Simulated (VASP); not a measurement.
A run of VASP 6.6.1:

The input INCAR:

```
SYSTEM = AgPdO2
  ALGO = Normal
  EDIFF = 1E-6
  ENCUT = 520
  ISIF = 2
  ISMEAR = -1
  LASPH = .True.
  LCHARG = .False.
  LREAL = .False.
  LWAVE = .False.
  NBANDS = 24
  NELM = 100
  PREC = Accurate
  SIGMA = 0.1
```

File KPOINTS:

```
k-points
0
Gamma
  4 4 2
  0 0 0
```

File POSCAR:

```
AgPdO2
1.0
    3.0045100000      0.0000000000      0.0000000000
    0.0000000000      3.3471710000      0.0000000000
    0.0000000000      0.0000000000      5.4231400000
Ag Pd O
1 1 2
Direct
    0.5000000000      0.5000000000      0.5000000000
    0.0000000000      0.0000000000      0.0000000000
    0.5000000000      0.0000000000      0.2460430000
    0.5000000000      0.0000000000      0.7539570000
```

Potentials or basis: VASP PAW LDA potentials, release 64 (Ag, Pd, O).

Command:

```bash
$ cat potpaw_LDA.64/Ag/POTCAR potpaw_LDA.64/Pd/POTCAR potpaw_LDA.64/O/POTCAR > POTCAR
$ mpirun -np 1 vasp_std > vasp.out
```

Hardware: 1 thread of Intel(R) Xeon(R) 6975P-C (Granite Rapids), with other jobs on the host.

How long does it take, and how much memory?

It took 8.1 s on 1 thread of Intel(R) Xeon(R) 6975P-C (Granite Rapids), with other jobs on the host, peak memory 0.16 GiB. Counts: scf iterations 14, k points 18.
